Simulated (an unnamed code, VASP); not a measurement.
## One calculation of C, two programs

```
CELL_PARAMETERS angstrom
1.50134 -2.58189 0.00000
1.50134 2.58189 0.00000
0.00000 0.00000 4.22413
ATOMIC_POSITIONS crystal
C 0.50000 0.50000 0.25000
C 0.50000 0.50000 0.75000
C 0.30325 0.09165 0.00000
C 0.69675 0.90835 0.00000
C 0.09165 0.30325 0.50000
C 0.90835 0.69675 0.50000
```

Alike in both runs: task relaxation of cell and atoms; functional PBE; k mesh 6 × 6 × 4; occupations gaussian, width 0.1 eV; no spin polarisation.

```csv
,VASP,unnamed code
version,VASP 6.6.1,unnamed code
potentials or method,"VASP PAW PBE potentials, release 64 (C_h), cutoff 910 eV","scalar-relativistic, plane waves, PAW"
valence electrons in the cell,24,24
```

VASP gave:

* gap on the k mesh at the Fermi level, each at its own relaxed structure (eV): 0.90
* relaxed volume (Å³/atom): 7.92
* relaxed cell length with the largest relative difference (Å): 3.380

Problem. Estimate the unnamed code's values.

Solution. gap on the k mesh at the Fermi level, each at its own relaxed structure (eV): 0.65; relaxed volume (Å³/atom): 8.78; relaxed cell length with the largest relative difference (Å): 3.438.

One of these differences is far larger than is usual between the two programs; its cause wasn't traced.

Noted on VASP's run: the cutoff is short for stress, so the pressure is rough; the volume moved by over 15 %.

Cost of the runs:

- unnamed code: 122 s of wall time on 1 thread of an Intel Xeon at 2.5 GHz (Skylake/Cascade Lake), started by `dft run input.yaml --threads 1 --pin off --max-ram 2560MiB --backend cpu --events-out ev --progress --plain --runs-dir out`.

Each time is that of a single run on a host shared with other jobs, which can slow it. The unnamed code's time covers its whole relaxation, of 26 steps. The unnamed code was a development build.
